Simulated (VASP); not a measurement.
# AgBr (Fm-3m) in VASP: relaxation of cell and atoms with r2SCAN

Aim: the relaxation of cell and atoms of AgBr with r2SCAN.

Everything below comes from runs of VASP 6.6.1. Logs are shortened: lines on timing, memory, paths and dates and some standing lists are left out, and cuts for length are marked.

**1. The cell of the first run**

Symmetry: Fm-3m, No. 225, cubic system. Conventional cell: a = 5.785 Å, b = 5.785 Å, c = 5.785 Å, α = 90.00°, β = 90.00°, γ = 90.00°. Ag (site symmetry m-3m) has 6 Br at 2.89 Å within 3.8 Å. Within 3.8 Å of Br (site symmetry m-3m) lie 6 Ag at 2.89 Å.

**2. Relaxation of cell and atoms, r2SCAN, target pressure 15 GPa, at which the enthalpy is minimised**

POSCAR

```
AgBr
1.0
    2.8925452821      2.8925452821      0.0000000000
   -2.8925452821      2.8925452821      0.0000000000
    0.0000000000      2.8925452821      2.8925452821
Ag Br
1 1
Direct
    0.0000000000      0.0000000000      0.0000000000
    0.5000000000      0.5000000000      0.0000000000
```

INCAR.step1

```
SYSTEM = AgBr
PREC = Accurate ; ENCUT = 550
ISMEAR = 0 ; SIGMA = 0.01
LREAL = .False. ; LASPH = .True.
NELM = 120 ; GGA = PE
ALGO = Normal ; EDIFF = 1E-5
LWAVE = .True. ; LCHARG = .False.
GGA_COMPAT = .False. ; IBRION = 2
ISIF = 3 ; EDIFFG = -0.005
NELMIN = 4 ; NSW = 100
```

INCAR.step2

```
SYSTEM = AgBr
PREC = Accurate ; ENCUT = 550
EDIFF = 1E-7 ; ISMEAR = 0
SIGMA = 0.01 ; LREAL = .False.
LASPH = .True. ; NELM = 120
ALGO = Normal ; ISIF = 3
LWAVE = .False. ; LCHARG = .False.
METAGGA = R2SCAN ; LMIXTAU = .True.
IBRION = 2 ; NSW = 100
EDIFFG = -0.002 ; PSTRESS = 150.0
ISTART = 1 ; GGA_COMPAT = .False.
NELMIN = 4
```

KPOINTS

```
regular mesh
0
Gamma
  8 8 8
  0 0 0
```

Potentials or basis: VASP PAW PBE potentials, release 64 (Ag, Br).

On the command line:

```bash
cat potpaw_PBE.64/Ag/POTCAR potpaw_PBE.64/Br/POTCAR > POTCAR
cp INCAR.step1 INCAR
mpirun -np 1 vasp_std > vasp.out
cp INCAR.step2 INCAR
mpirun -np 1 vasp_std > vasp.out
```

OUTCAR:

```text
SYSTEM = AgBr
   PREC = Accurate
   ENCUT = 550
   EDIFF = 1E-7
   ISMEAR = 0
   LREAL = .False.
   LASPH = .True.
   NELM = 120
   ISIF = 3
   METAGGA = R2SCAN
   IBRION = 2
   NSW = 100
   EDIFFG = -0.002
   PSTRESS = 150.0
   ISTART = 1
   NELMIN = 4

 ion  position               nearest neighbor table
   1  0.000  0.000  0.000-   2 2.89   2 2.89   2 2.89   2 2.89   2 2.89   2 2.89
   2  0.500  0.500  0.000-   1 2.89   1 2.89   1 2.89   1 2.89   1 2.89   1 2.89

  LATTYP: Found a face centered cubic cell.
 ALAT       =     5.7850905642

  Lattice vectors:

 A1 = (   0.0000000000,   2.8925452821,   2.8925452821)
 A2 = (   2.8925452821,   0.0000000000,   2.8925452821)
 A3 = (   2.8925452821,   2.8925452821,   0.0000000000)

Analysis of symmetry for initial positions (statically):
=====================================================================
 Subroutine PRICEL returns:
 Original cell was already a primitive cell.

 Routine SETGRP: Setting up the symmetry group for a
 face centered cubic supercell.

 Subroutine GETGRP returns: Found 48 space group operations
 (whereof 48 operations were pure point group operations)
 out of a pool of 48 trial point group operations.

The static configuration has the point symmetry O_h .

Analysis of symmetry for dynamics (positions and initial velocities):
=====================================================================
 Subroutine PRICEL returns:
 Original cell was already a primitive cell.

 Routine SETGRP: Setting up the symmetry group for a
 face centered cubic supercell.

 Subroutine GETGRP returns: Found 48 space group operations
 (whereof 48 operations were pure point group operations)
 out of a pool of 48 trial point group operations.

The dynamic configuration has the point symmetry O_h .

 Subroutine INISYM returns: Found 48 space group operations
 (whereof 48 operations are pure point group operations),
 and found     1 'primitive' translations

----------------------------------------------------------------------------------------

                                     Primitive cell

  volume of cell :      48.4028

  direct lattice vectors                    reciprocal lattice vectors
     2.892545282  2.892545282  0.000000000     0.172858141  0.172858141 -0.172858141
    -2.892545282  2.892545282  0.000000000    -0.172858141  0.172858141 -0.172858141
     0.000000000  2.892545282  2.892545282     0.000000000  0.000000000  0.345716282

  length of vectors
     4.090676768  4.090676768  4.090676768     0.299399083  0.299399083  0.345716282

  position of ions in fractional coordinates (direct lattice)
     0.000000000  0.000000000  0.000000000
     0.500000000  0.500000000  0.000000000

  ion indices of the primitive-cell ions
[... 68 lines left out ...]
   ICHARG =      0    charge: 1-file 2-atom 10-const
   ISPIN  =      1    spin polarized calculation?
   LNONCOLLINEAR =      F non collinear calculations
   LSORBIT =      F    spin-orbit coupling
   LASPH  =      T    aspherical Exc in radial PAW
   ENCUT  =  550.0 eV  40.42 Ry    6.36 a.u.   7.82  7.82  7.82*2*pi/ulx,y,z
   NELM   =    120;   NELMIN=  4; NELMDL=  0     # of ELM steps
   EDIFF  = 0.1E-06   stopping-criterion for ELM
   LREAL  =      F    real-space projection
   EDIFFG = -.2E-02   stopping-criterion for IOM
   NSW    =    100    number of steps for IOM
   IBRION =      2    ionic relax: 0-MD 1-quasi-New 2-CG
   NFREE  =      1    steps in history (QN), initial steepest desc. (CG)
   ISIF   =      3    stress and relaxation
   ISYM   =      2    0-nonsym 1-usesym 2-fastsym
   POTIM  = 0.5000    time-step for ionic-motion
   TEBEG  =    0.0;   TEEND  =   0.0 temperature during run
   PSTRESS=  150.0 pullay stress
   NELECT =      18.0000    total number of electrons
   NUPDOWN=      -1.0000    fix difference up-down
   EMIN   =  10.00;   EMAX   =-10.00  energy-range for DOS
   EFERMI =   0.00;   METHOD = LEGACY
   ISMEAR =     0;   SIGMA  =   0.01  broadening in eV -4-tet -1-fermi 0-gaus
   EFERMI_NEDOS =   21; number of points for ismear=-14 and -15
   IALGO  =     38    algorithm
   IMIX   =      4    mixing-type and parameters
     AMIX     =   0.40;   BMIX     =  1.00
     AMIX_MAG =   1.60;   BMIX_MAG =  1.00
  volume/ion in A,a.u.               =      24.20       163.32
  Fermi-wavevector in a.u.,A,eV,Ry     =   1.177268  2.224715 18.857144  1.385961
  Thomas-Fermi vector in A             =   2.313618
   LORBIT       =      0    0 simple, 1 ext, 2 COOP (PROOUT), +10 PAW based schemes
   METAGGA = R2SCAN    functional components
   LHFCALC =     F    Hartree Fock is set to
   AEXX    =    0.0000 exact exchange contribution
   IVDW    =     0    specifies the selected vdW correction
   LEPSILON=     F    determine dielectric tensor
   LRPA    =     F    only Hartree local field effects (RPA)
 conjugate gradient relaxation of ions
 non-spin polarized calculation
 Gauss-broadening in eV      SIGMA  =   0.01
  energy-cutoff  :      550.00
  volume of cell :       48.40
 maximum number of plane-waves:      1428
   NGX = 15   NGY = 15   NGZ = 15

--------------------------------------- Ionic step        1  -------------------------------------------

 number of electron      17.9999999 magnetization

 Free energy of the ion-electron system (eV)
  ---------------------------------------------------
  ext. energy  EPLUGINS =         0.00000000
  ---------------------------------------------------
  free energy    TOTEN  =       -35.51435484 eV

  energy without entropy =      -35.51435484  energy(sigma->0) =      -35.51435484

 E-fermi :   3.1116     XC(G=0): -10.2448

 val. band max:        3.0339763454   @ k =   0.5000   0.0000   0.0000
 cond. band min:       4.2798200444   @ k =   0.0000   0.0000   0.0000
 fundamental gap:      1.2458436990
 Fermi energy:         3.1116410142

 k-point     1 :       0.0000    0.0000    0.0000
  band No.  band energies     occupation
      1     -12.4200      2.00000
      2       0.3535      2.00000
      3       0.3535      2.00000
      4       0.3535      2.00000
      5       0.3610      2.00000
      6       0.3610      2.00000
      7       1.0904      2.00000
      8       1.0904      2.00000
      9       1.0904      2.00000
     10       4.2798      0.00000
     11      13.4563      0.00000
     12      13.4563      0.00000
     13      13.4563      0.00000
[... 595 lines left out ...]
--------------------------------------- Ionic step        7  -------------------------------------------

 number of electron      18.0000001 magnetization

 Free energy of the ion-electron system (eV)
  ---------------------------------------------------
  ext. energy  EPLUGINS =         0.00000000
  ---------------------------------------------------
  free energy    TOTEN  =       -35.18618931 eV

  energy without entropy =      -35.18618931  energy(sigma->0) =      -35.18618931

 E-fermi :   5.7567     XC(G=0): -11.3443

 val. band max:        5.7090285754   @ k =   0.5000   0.0000   0.0000
 cond. band min:       7.0489487624   @ k =   0.0000   0.0000   0.0000
 fundamental gap:      1.3399201870
 Fermi energy:         5.7566848020

 k-point     1 :       0.0000    0.0000    0.0000
  band No.  band energies     occupation
      1     -11.2338      2.00000
      2       2.0090      2.00000
      3       2.0090      2.00000
      4       2.0090      2.00000
      5       2.0149      2.00000
      6       2.0149      2.00000
      7       2.9604      2.00000
      8       2.9604      2.00000
      9       2.9604      2.00000
     10       7.0489      0.00000
     11      16.0645      0.00000
     12      16.0645      0.00000
     13      16.0645      0.00000
[... 401 lines left out ...]
  energy  without entropy=      -35.1861893128  energy(sigma->0) =      -35.18618931

  enthalpy is  TOTEN    =       -31.4647529354 eV   P V=        3.7214363774

 reached required accuracy - stopping structural energy minimisation
```

OSZICAR.step1:

```text
N       E                     dE             d eps       ncg     rms          rms(c)
DAV:   1     0.104096529686E+03    0.10410E+03   -0.88562E+03   770   0.128E+03
DAV:   2    -0.742928421426E+00   -0.10484E+03   -0.98074E+02   894   0.250E+02
DAV:   3    -0.508494244456E+01   -0.43420E+01   -0.43254E+01   864   0.531E+01
DAV:   4    -0.511346700078E+01   -0.28525E-01   -0.28521E-01   844   0.482E+00
[... 24 lines left out ...]
       N       E                     dE             d eps       ncg     rms          rms(c)
DAV:   1    -0.499991675478E+01   -0.28816E-03   -0.52118E-03   754   0.820E-01    0.114E-01
DAV:   2    -0.499964300697E+01    0.27375E-03   -0.79438E-04   754   0.378E-01    0.359E-02
DAV:   3    -0.499962475353E+01    0.18253E-04   -0.59364E-05   759   0.636E-02    0.254E-02
DAV:   4    -0.499962466741E+01    0.86116E-07   -0.36521E-06   382   0.222E-02
   4 F= -.49996247E+01 E0= -.49996247E+01  d E =-.462167E-02
```

It took 6.3 min on 1 thread of Intel Xeon Platinum 8375C at 2.90GHz (Ice Lake), shared host; peak memory 0.22 GiB.

What came out:

```yaml
Free_energy: -35.1862 eV
Relaxed_volume: 19.87 Å³/atom
Relaxed_cell: a = 3.831 Å, b = 3.831 Å, c = 3.831 Å, α = 60.00°, β = 60.00°, γ = 90.00°
Space_group_after_relaxing_to_0.1_Å: Fm-3m (No. 225)
Energy_change_on_relaxing_the_run_minimises_the_enthalpy: +164.1 meV/atom
Ionic_steps: 7
Pressure_after_relaxing: 15.0 GPa
Band_gap_on_the_k_mesh: 1.34 eV (least direct gap 3.70 eV)
```

Step by step:
```csv
step,energy change (eV),largest force (eV/Å),pressure (GPa),volume (Å³)
1,0.0000,0.0000,-0.06,48.40
2,1.2261,0.0000,39.58,34.15
3,0.3114,0.0000,14.48,39.93
4,0.3259,0.0000,14.94,39.77
5,0.3412,0.0000,15.41,39.61
6,0.3161,0.0000,14.63,39.88
7,0.3282,0.0000,15.01,39.75
```

Final structure:
```yaml
crystal:
  lattice:
    - [2.70874, 2.70874, 0.00000]
    - [-2.70874, 2.70874, 0.00000]
    - [0.00000, 2.70874, 2.70874]
  atoms:
    - { symbol: Ag, position: [0.00000, 0.00000, 0.00000] }
    - { symbol: Br, position: [0.50000, 0.50000, 0.00000] }
```

Caveat: the cell is relaxed towards a set pressure, so the run minimises the enthalpy, not the energy; the volume moved by over 15 % at a fixed basis, so the end points are rough; the PAW data sets were made with another functional, which shifts forces and pressure a little. A k mesh can miss the band edges.
